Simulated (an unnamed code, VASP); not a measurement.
## One calculation of S, two programs

The input INCAR:

```
PREC = Accurate ; ENCUT = 520
EDIFF = 1E-6 ; ISMEAR = 0
SIGMA = 0.15 ; LREAL = False
LASPH = True ; NELM = 80
ALGO = Normal ; ISIF = 2
LWAVE = False ; LCHARG = False
GGA = PS ; NBANDS = 9
```

The input KPOINTS:

```
Automatic mesh
0
Gamma
  20 20 20
```

The input POSCAR:

```
S
1.0
    0.0000000000      2.0442091026      2.0940678612
    2.0442091026      0.0000000000      2.0940678612
    2.0442091026      2.0442091026      0.0000000000
S
1
Direct
    0.0000000000      0.0000000000      0.0000000000
```

Input for the unnamed code:

```yaml
crystal:
  lattice:
    - [0.0, 2.0442091026, 2.0940678612]
    - [2.0442091026, 0.0, 2.0940678612]
    - [2.0442091026, 2.0442091026, 0.0]
  atoms:
    - { symbol: S, position: [0.0, 0.0, 0.0] }
basis:
  ecutwfc: 420
kpoints:
  mp_grid: { grid: [20, 20, 20] }
hamiltonian:
  xc: pbesol
scf:
  occupations: { method: gaussian, width: 0.15 }
output:
  forces: true
  stress: true
  eigenvalues: true
```

Change from the starting cell: strain +0.025 along x and y, +0.050 along z, atoms carried along.

Alike in both runs: task single point; functional PBEsol; k mesh 20 × 20 × 20; occupations gaussian, width 0.15 eV; no spin polarisation.

|  | VASP | unnamed code |
| --- | --- | --- |
| version | VASP 6.6.1 | unnamed code |
| potentials or method | VASP PAW PBE potentials, release 64 (S) | scalar-relativistic, plane waves, PAW |
| plane-wave cutoff (eV) | 520 | 420 |
| valence electrons in the cell | 6 | 6 |

|  | VASP | unnamed code | unnamed code less VASP |
| --- | --- | --- | --- |
| gap on the k mesh at the Fermi level (eV) | none | none | - |
| pressure (GPa) | -10.9 | -10.9 | -0.01 |
| traceless stress, the component that is largest in VASP (GPa) | 1.29 | 1.30 | +0.003 |

VASP's potentials were made for PBE, not for PBEsol. A gap of «none» marks a metal or a gap that the smearing closes.
